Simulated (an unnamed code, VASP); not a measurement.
# Two plane-wave programs on ZnF2

```
Zn F
1.0
     3.17745    0.00000    0.00000
    -1.58872    2.75175    0.00000
     0.00000    0.00000    5.10194
Zn F
1 2
Direct
  0.00000 0.00000 0.00000
  0.33333 0.66667 0.19165
  0.66667 0.33333 0.80835
```

Alike in both runs: task electric field gradients; functional PBE; k mesh 14 × 14 × 8; occupations fermi-dirac, width 0.05 eV; no spin polarisation.

|  | VASP | unnamed code |
| --- | --- | --- |
| version | VASP 6.6.1 | unnamed code |
| potentials or method | VASP PAW PBE potentials, release 64 (Zn, F) | PAW with the unnamed code's default frozen-core files, scalar-relativistic |
| plane-wave cutoff (eV) | 520 | 420 |
| valence electrons in the cell | 26 | 26 |

VASP gave:

| Property | Result |
| --- | --- |
| gap on the k mesh at the Fermi level (eV) | 4.11 |
| pressure (GPa) | 0.4 |
| traceless stress, the component that is largest in VASP (GPa) | -0.33 |
| rms of the force components (eV/Å) | 0.024 |
| size of Vzz on the site where it differs most (V/Å²) | 41.6 |

Problem. Which values does the unnamed code return?

Solution. gap on the k mesh at the Fermi level (eV): 4.17; pressure (GPa): 0.0; traceless stress, the component that is largest in VASP (GPa): 0.04; rms of the force components (eV/Å): 0.000; size of Vzz on the site where it differs most (V/Å²): 38.9.

Atom by atom the forces differ by 0.024 eV/Å (rms over components). With one functional, cell and mesh, what is left measures potentials, basis and numerics.
